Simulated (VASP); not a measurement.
Set up this calculation in VASP 6.6.1, as the native input.

```
Task                   : single point
Functional             : LDA
Potentials or basis    : VASP PAW LDA potentials, release 64 (Ta_pv, Ag, O)
Cutoff                 : 520 eV
k mesh                 : 4 × 4 × 4
Occupations            : gaussian, width 0.01 eV
Spin                   : no spin polarisation
Dipole correction      : no
Further INCAR settings : ALGO = Normal; EDIFF = 1e-06; NBANDS = 28
```

The structure of TaAgO3 lies in POSCAR:

```
TaAgO3
1.0
    3.9993700000      0.0000000000      0.0000000000
    0.0000000000      3.9993700000      0.0000000000
    0.0000000000      0.0000000000      3.9993700000
Ta Ag O
1 1 3
Direct
    0.0000000000      0.0000000000      0.0000000000
    0.5000000000      0.5000000000      0.5000000000
    0.0000000000     -0.0025003938      0.5000000000
    0.0000000000      0.5000000000      0.0000000000
    0.5000000000      0.0000000000      0.0000000000
```

One way to write it, as run:

INCAR

```
SYSTEM = TaAgO3
PREC = Accurate
ENCUT = 520
EDIFF = 1E-6
ISMEAR = 0
SIGMA = 0.01
LREAL = .FALSE.
LASPH = .TRUE.
NELM = 100
ALGO = Normal
ISIF = 2
LWAVE = .FALSE.
LCHARG = .TRUE.
GGA = CA
LELF = .TRUE.
LVHAR = .TRUE.
NBANDS = 28
```

KPOINTS

```
Automatic mesh
0
G
  4 4 4
  0 0 0
```

Potentials or basis: VASP PAW LDA potentials, release 64 (Ta_pv, Ag, O).

Command:

```bash
$ cat potpaw_LDA.64/Ta_pv/POTCAR potpaw_LDA.64/Ag/POTCAR potpaw_LDA.64/O/POTCAR > POTCAR
$ mpirun -np 1 vasp_std > vasp.out
```

Results of the run:

| Property | Result |
| --- | --- |
| Pressure | -11.7 GPa |
| Largest force | 0.050 eV/Å |
| Band gap on the k mesh | 1.49 eV, indirect (least direct gap 2.06 eV) |

Caveat: spin-orbit coupling is left out, which moves the levels of the heavy elements.

Wall time 40 s on 1 thread of Intel(R) Xeon(R) Platinum 8488C (Sapphire Rapids), with other jobs on the host, peak memory 0.18 GiB.
